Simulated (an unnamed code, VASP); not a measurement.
**One calculation of CsI, two programs**

```
Cs I
1.0
     4.44125    0.00000    0.00000
     0.00000    4.44125    0.00000
     0.00000    0.00000    4.44125
Cs I
1 1
Direct
  0.00000 0.00000 0.00000
  0.50000 0.50000 0.50000
```

Alike in both runs: task single point; functional r2SCAN; k mesh 6 × 6 × 6; occupations gaussian, width 0.02 eV; no spin polarisation.

|  | VASP | unnamed code |
| --- | --- | --- |
| version | VASP 6.6.1 | unnamed code |
| potentials or method | VASP PAW PBE potentials, release 64 (Cs_sv, I), cutoff 550 eV | scalar-relativistic, plane waves, PAW |
| valence electrons in the cell | 16 | 26 |

The unnamed code gave:

| Item | Value |
| --- | --- |
| gap on the k mesh at the Fermi level (eV) | 4.49 |
| least direct gap on the mesh (eV) | 4.55 |
| pressure (GPa) | 1.8 |

**Question.** What did VASP give for the same quantities?

**Answer.** gap on the k mesh at the Fermi level (eV): 4.47; least direct gap on the mesh (eV): 4.54; pressure (GPa): 1.9.

VASP's potentials were made for PBE, not for r2SCAN. VASP's potentials hold 16 valence electrons a cell and the unnamed code's 26, so a difference there can come from the potentials and not from the codes.

Neither program's run includes spin-orbit coupling.

How long it took:

|  | VASP | unnamed code |
| --- | --- | --- |
| wall time | not given | 8.2 s |
| run on | 1 core | 1 thread |
| processor | AMD EPYC 9R14 (Zen 4) | not recorded |
| launch command | `mpirun -np 1 vasp_std > vasp.out` | `dft run input.yaml --threads 1 --pin off --max-ram 1331MiB --backend cpu --events-out ev --progress --plain --runs-dir out` |

Each run was timed once on a shared host, so it is rough. A time includes anything else that the run computed. The unnamed code was a development build.
